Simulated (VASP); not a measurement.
A run of VASP 6.6.1:

Contents of INCAR:

```
PREC = Accurate
ENCUT = 520
EDIFF = 1E-6
ISMEAR = 0
SIGMA = 0.1
LREAL = Auto
LASPH = T
NELM = 80
ALGO = Normal
ISIF = 2
LWAVE = F
LCHARG = F
LDIPOL = T
IDIPOL = 3
DIPOL = 0.5 0.5 0.469
GGA = PE
IVDW = 12
NBANDS = 57
```

The input KPOINTS:

```
Automatic mesh
0
Gamma
  9 9 1
```

Contents of POSCAR:

```
C19O
1.0
    4.2694602813      0.0000000000      0.0000000000
   -2.1347301407      3.6974610641      0.0000000000
    0.0000000000      0.0000000000     26.8941729792
C O
19 1
Direct
    0.6666666667      0.3333333333      0.3160535929
    0.0000000000      0.0000000000      0.3160535929
    0.3333333333      0.6666666667      0.3160535929
    0.3333333333      0.3333333333      0.3160535929
    0.6666666667      0.0000000000      0.3160535929
    0.0000000000      0.6666666667      0.3160535929
    0.6666666667      0.3333333333      0.4414034205
    0.0000000000      0.0000000000      0.4414048909
    0.3333333333      0.6666666667      0.4414048909
    0.6666666667      0.6666588627      0.4414061335
   -0.0000078040      0.3333333333      0.4414061335
    0.3333411373      0.0000078040      0.4414061335
    0.6666666667      0.3333333333      0.5666996827
    0.0000000000      0.0000000000      0.5669730547
    0.3333333333      0.6666666667      0.5669730547
    0.3334515248      0.3333333333      0.5669379274
    0.6666666667      0.0001181915      0.5669379274
   -0.0001181915      0.6665484752      0.5669379274
    0.6666666667      0.3333333333      0.6942237775
    0.6666666667      0.3333333333      0.7364590216
```

Potentials or basis: VASP PAW PBE potentials, release 64 (C, O).

The run is started by

```console
$ cat potpaw_PBE.64/C/POTCAR potpaw_PBE.64/O/POTCAR > POTCAR
$ mpirun -np 1 vasp_std > vasp.out
```

Hardware: 1 thread of Intel(R) Xeon(R) Processor (Emerald Rapids) (shared host).

Task: How long does it take, and how much memory?

Result: It took 8.6 min on 1 thread of Intel(R) Xeon(R) Processor (Emerald Rapids), with other jobs on the host, peak memory 0.54 GiB. Counts: scf iterations 25, k points 12.
